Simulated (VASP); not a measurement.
Runs of VASP 6.6.1 on SrO. The structure is that of space group Fm-3m (No. 225), or close to it. The cells are those of the table. 

| task | cell | cutoff (eV) | gap on the mesh (eV) | pressure (GPa) |
| --- | --- | --- | --- | --- |
| single point | a = 3.574, b = 3.574, c = 3.545 Å, angles 60.3, 60.3, 59.5°, 2 atoms | 600 | 3.00 | (a) |
| relaxation of the atoms | atoms relaxed from a = 3.574, b = 3.574, c = 3.545 Å, angles 60.3, 60.3, 59.5°, 2 atoms | 520 | 3.00 | 2.5 |
| relaxation of the atoms | atoms relaxed from a = 3.572, b = 3.572, c = 3.545 Å, angles 60.2, 60.2, 59.5°, 2 atoms | 520 | 3.00 | 2.6 |
| single point | a = 3.572, b = 3.572, c = 3.545 Å, angles 60.2, 60.2, 59.5°, 2 atoms | 600 | 3.01 | 2.5 |

Alike in all rows: level LDA; potentials or basis VASP PAW LDA potentials, release 64 (Sr_sv, O); no spin polarisation; k mesh 6 × 6 × 6; smearing gaussian 0.02 eV.

Task: Fill in the values left out.

Result: (a) 2.3.

A k mesh can miss the band edges, and the runs leave out spin-orbit coupling on Sr.

Wall time of the runs with 2 atoms in the input: LDA relaxation (2 runs), 9.1 to 20 s each on one MPI rank of Intel Xeon 8481C; LDA single point (2 runs), 19 to 23 s each on one MPI rank of Intel Xeon (Emerald Rapids). This isn't a like-for-like benchmark. The hosts were shared with other jobs.
